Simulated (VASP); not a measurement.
Wanted: the native input for a VASP 6.6.1 run.

| Item | Value |
| --- | --- |
| Task | single point |
| Functional | PBE |
| Potentials or basis | VASP PAW PBE potentials, release 64 (Mg, Se) |
| Cutoff | 600 eV |
| k mesh | 7 × 7 × 10 |
| Occupations | gaussian, width 0.028 eV |
| Spin | no spin polarisation |
| Dipole correction | no |
| Further INCAR settings | ALGO = Normal; EDIFF = 1e-06; NBANDS = 11 |

The structure of MgSe lies in POSCAR:

```
MgSe
1.0
    4.4902595100      0.0000000000      0.0000000000
   -2.2451297500      3.8886788000      0.0000000000
    0.0000000000      0.0000000000      2.7588116000
Mg Se
1 1
Direct
    0.0000000000      0.0000000000      0.0000000000
    0.6666666700      0.3333333300      0.5000000000
```

One way to write it, as run:

INCAR

```
  PREC = Accurate
  ENCUT = 600
  EDIFF = 1E-6
  ISMEAR = 0
  SIGMA = 0.028000000000000004
  LREAL = False
  LASPH = True
  NELM = 120
  ALGO = Normal
  ISIF = 2
  LWAVE = False
  LCHARG = True
  GGA = PE
  LELF = True
  LVHAR = True
  NBANDS = 11
  GGA_COMPAT = False
```

KPOINTS

```
regular mesh
0
Gamma
  7 7 10
```

Potentials or basis: VASP PAW PBE potentials, release 64 (Mg, Se).

The run is started by

```console
$ cat potpaw_PBE.64/Mg/POTCAR potpaw_PBE.64/Se/POTCAR > POTCAR
$ mpirun -np 1 vasp_std > vasp.out
```

It gave:

The pressure is 2.7 GPa. The band gap on the k mesh is zero (band 4 reaches 5.11 eV, above the bottom of band 5 at 2.56 eV).

Run time: 17 s on 1 thread of Intel(R) Xeon(R) Platinum 8375C CPU @ 2.90GHz (Ice Lake), with other jobs on the host, peak memory 0.2 GiB.
